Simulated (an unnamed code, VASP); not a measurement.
Two plane-wave programs on N

```
N
1.0
     6.30697    0.00000    0.00000
     0.00000    6.30697    0.00000
     0.00000    0.00000    6.30697
N
8
Direct
  0.05062 0.05062 0.05062
  0.44938 0.94938 0.55062
  0.55062 0.44938 0.94938
  0.94938 0.55062 0.44938
  0.94938 0.94938 0.94938
  0.55062 0.05062 0.44938
  0.44938 0.55062 0.05062
  0.05062 0.44938 0.55062
```

Alike in both runs: functional RPBE; k mesh 3 × 3 × 3; occupations fermi-dirac, width 0.05 eV; no spin polarisation.

The unnamed code relaxed the structure, and its values are those at the end. VASP's run is a single point on that final structure, the one shown.

|  | VASP | unnamed code |
| --- | --- | --- |
| version | VASP 6.6.1 | unnamed code |
| potentials or method | VASP PAW PBE potentials, release 64 (N) | plane waves (420 eV) with PAW, scalar-relativistic |
| plane-wave cutoff (eV) | 520 | 420 |
| valence electrons in the cell | 40 | 40 |

```csv
,VASP,unnamed code,unnamed code less VASP
gap on the k mesh at the Fermi level (eV),7.69,7.73,+0.040
pressure (GPa),1.5,0.0,-1.47
rms of the force components (eV/Å),1.006,0.000,-1.0060
```

VASP's potentials were made for PBE, not for RPBE. One of these differences is far larger than is usual between the two programs; its cause wasn't traced. With one functional, cell and mesh, what is left measures potentials, basis and numerics. The unnamed code's warnings: xc potential rough in thin density.

Noted on VASP's run: the standard files for N, O and F lose accuracy on very short bonds.

Cost of the runs:

|  | unnamed code | VASP |
| --- | --- | --- |
| wall time | 5.5 s | not given |
| run on | 4 threads | 1 core |
| processor | Arm Neoverse V1 | Intel Xeon 6975P-C (Granite Rapids) |
| launch command | `dft run input.yaml --threads 4 --pin off --max-ram 8192MiB --backend cpu --events-out ev --progress --plain --runs-dir out` | `mpirun -np 1 vasp_std > vasp.out` |

Each time is that of a single run on a host shared with other jobs, which can slow it. The unnamed code's time covers its whole relaxation, of 13 steps. The unnamed code was a development build.
